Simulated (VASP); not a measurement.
# Si2Mo (I4/mmm) in VASP: further runs, part 2 of 2

VASP 6.6.1. Earlier steps stand in the parts before.

## (3) Single point, LDA

This run uses another cell than the first one, of 13.06 Å³/atom.

INCAR reads:

```
SYSTEM = Si2Mo
  PREC = Accurate
  ENCUT = 500
  EDIFF = 1E-6
  ISMEAR = 0
  SIGMA = 0.1
  LREAL = .FALSE.
  LASPH = .TRUE.
  NELM = 120
  ALGO = Normal
  ISIF = 2
  LWAVE = .FALSE.
  LCHARG = .FALSE.
  NBANDS = 18
  GGA_COMPAT = .FALSE.
```

KPOINTS reads:

```
Automatic mesh
0
G
  18 18 18
  0 0 0
```

POSCAR reads:

```
Si2Mo
1.0
   -1.5871688270      1.5871688270      3.8890365505
    1.5871688270     -1.5871688270      3.8890365505
    1.5871688270      1.5871688270     -3.8890365505
Mo Si
1 2
Direct
    0.0000000000      0.0000000000      0.0000000000
    0.3352218158      0.3352218158      0.0000000000
    0.6647781842      0.6647781842      0.0000000000
```

Potentials or basis: VASP PAW LDA potentials, release 64 (Mo_sv, Si).

The run is started by

```
cat potpaw_LDA.64/Mo_sv/POTCAR potpaw_LDA.64/Si/POTCAR > POTCAR
mpirun -np 1 vasp_std > vasp.out
```

OUTCAR:

```text
SYSTEM = Si2Mo
   PREC = Accurate
   ENCUT = 500
   EDIFF = 1E-6
   ISMEAR = 0
   LREAL = .FALSE.
   LASPH = .TRUE.
   NELM = 120
   ISIF = 2

 ion  position               nearest neighbor table
   1  0.000  0.000  0.000-   3 2.58   3 2.58   2 2.58   2 2.58   3 2.58   3 2.58   2 2.58   2 2.58
                             2 2.61   3 2.61
   2  0.335  0.335  0.000-   3 2.56   1 2.58   1 2.58   1 2.58   1 2.58   3 2.61   3 2.61   3 2.61
                             3 2.61   1 2.61
   3  0.665  0.665  0.000-   2 2.56   1 2.58   1 2.58   1 2.58   1 2.58   2 2.61   2 2.61   2 2.61
                             2 2.61   1 2.61

  LATTYP: Found a body centered tetragonal cell.
 ALAT       =     3.1743376540
 C/A-ratio  =     2.4502979673

  Lattice vectors:

 A1 = (  -1.5871688270,   1.5871688270,   3.8890365505)
 A2 = (   1.5871688270,  -1.5871688270,   3.8890365505)
 A3 = (   1.5871688270,   1.5871688270,  -3.8890365505)

Analysis of symmetry for initial positions (statically):
=====================================================================
 Subroutine PRICEL returns:
 Original cell was already a primitive cell.

[... 172 lines left out ...]
 E-fermi :  12.5868     XC(G=0): -12.6765

 val. band max:       12.5860756440   @ k =  -0.3333  -0.3333   0.2778
 cond. band min:      12.5881288688   @ k =  -0.0556   0.0556   0.0000
 fundamental gap:      0.0020532248
 Fermi energy:        12.5868451039

 k-point     1 :       0.0000    0.0000    0.0000
  band No.  band energies     occupation
      1     -47.7449      2.00000
      2     -22.1078      2.00000
      3     -22.0129      2.00000
      4     -22.0129      2.00000
      5      -0.9700      2.00000
      6       6.0553      2.00000
[... 481 lines left out ...]
      5      -0.0843      2.00000
      6       6.1601      2.00000
[... 10 lines left out ...]
     17      18.9730      0.00000
     18      21.1331      0.00000

 [... further k-points ...]

------------------------ aborting loop because EDIFF is reached ----------------------------------------

  FORCE on cell =-STRESS in cart. coord.  units (eV):
  Direction    XX          YY          ZZ          XY          YZ          ZX
  --------------------------------------------------------------------------------------
  -------------------------------------------------------------------------------------
  Total        0.1411111      0.1411111      0.1474835      0.0000000     -0.0000000     -0.0000000
  in kB        5.7693036      5.7693036      6.0298413      0.0000000     -0.0000000     -0.0000000
  external PRESSURE =       5.8561495 kB  Pullay stress =       0.0000000 kB

 VOLUME and BASIS-vectors are now :
 -----------------------------------------------------------------------------
  energy-cutoff  :      500.00
  volume of cell :       39.19
      direct lattice vectors                 reciprocal lattice vectors
    -1.587168827  1.587168827  3.889036551     0.000000000  0.315026348  0.128566547
     1.587168827 -1.587168827  3.889036551     0.315026348  0.000000000  0.128566547
     1.587168827  1.587168827 -3.889036551     0.315026348  0.315026348  0.000000000

 POSITION                                       TOTAL-FORCE (eV/Angst)
 -----------------------------------------------------------------------------------
      0.00000      0.00000      0.00000        -0.000000     -0.000000     -0.000000
      0.00000      0.00000      2.60738        -0.000000     -0.000000     -0.011351
      0.00000      0.00000      5.17069         0.000000      0.000000      0.011351
 -----------------------------------------------------------------------------------
    total drift:                               -0.000000      0.000000     -0.000000

  FREE ENERGIE OF THE ION-ELECTRON SYSTEM (eV)
  ---------------------------------------------------
  free  energy   TOTEN  =       -25.8195036136 eV

  energy  without entropy=      -25.8183051277  energy(sigma->0) =      -25.81890437
```

OSZICAR:

```text
N       E                     dE             d eps       ncg     rms          rms(c)
DAV:   1     0.123010170069E+03    0.12301E+03   -0.10966E+04 17312   0.113E+03
DAV:   2    -0.232331651151E+02   -0.14624E+03   -0.14313E+03 19410   0.303E+02
DAV:   3    -0.267106486532E+02   -0.34775E+01   -0.34366E+01 21656   0.420E+01
DAV:   4    -0.267324636874E+02   -0.21815E-01   -0.21798E-01 20004   0.352E+00
DAV:   5    -0.267326132833E+02   -0.14960E-03   -0.14959E-03 20476   0.319E-01    0.235E+01
DAV:   6    -0.259791980218E+02    0.75342E+00   -0.51152E+00 18908   0.160E+01    0.491E+00
DAV:   7    -0.258589694287E+02    0.12023E+00   -0.72742E-01 18466   0.579E+00    0.490E+00
DAV:   8    -0.258203826442E+02    0.38587E-01   -0.99486E-02 18878   0.241E+00    0.363E-01
DAV:   9    -0.258196362406E+02    0.74640E-03   -0.17500E-03 19902   0.365E-01    0.204E-01
DAV:  10    -0.258195108421E+02    0.12540E-03   -0.38008E-04 19504   0.162E-01    0.597E-02
DAV:  11    -0.258195043278E+02    0.65143E-05   -0.58658E-05 19454   0.562E-02    0.181E-02
DAV:  12    -0.258195036136E+02    0.71420E-06   -0.47659E-06 18620   0.132E-02
   1 F= -.25819504E+02 E0= -.25818904E+02  d E =-.119849E-02
```

It took 5.4 min on 1 thread of Intel Xeon (Emerald Rapids), shared host; peak memory 0.41 GiB.

What came out:

* Free energy: -25.8195 eV
* Pressure: 0.6 GPa
* Largest force: 0.011 eV/Å
* Band gap on the k mesh: zero (bands 11 and 12 overlap by 0.94 eV)

Forces on the atoms (eV/Å):
```
Mo   0.000  0.000  0.000
Si   0.000  0.000 -0.011
Si   0.000  0.000  0.011
```

The gap in the log of VASP goes by the Fermi energy; the results here count the filled bands.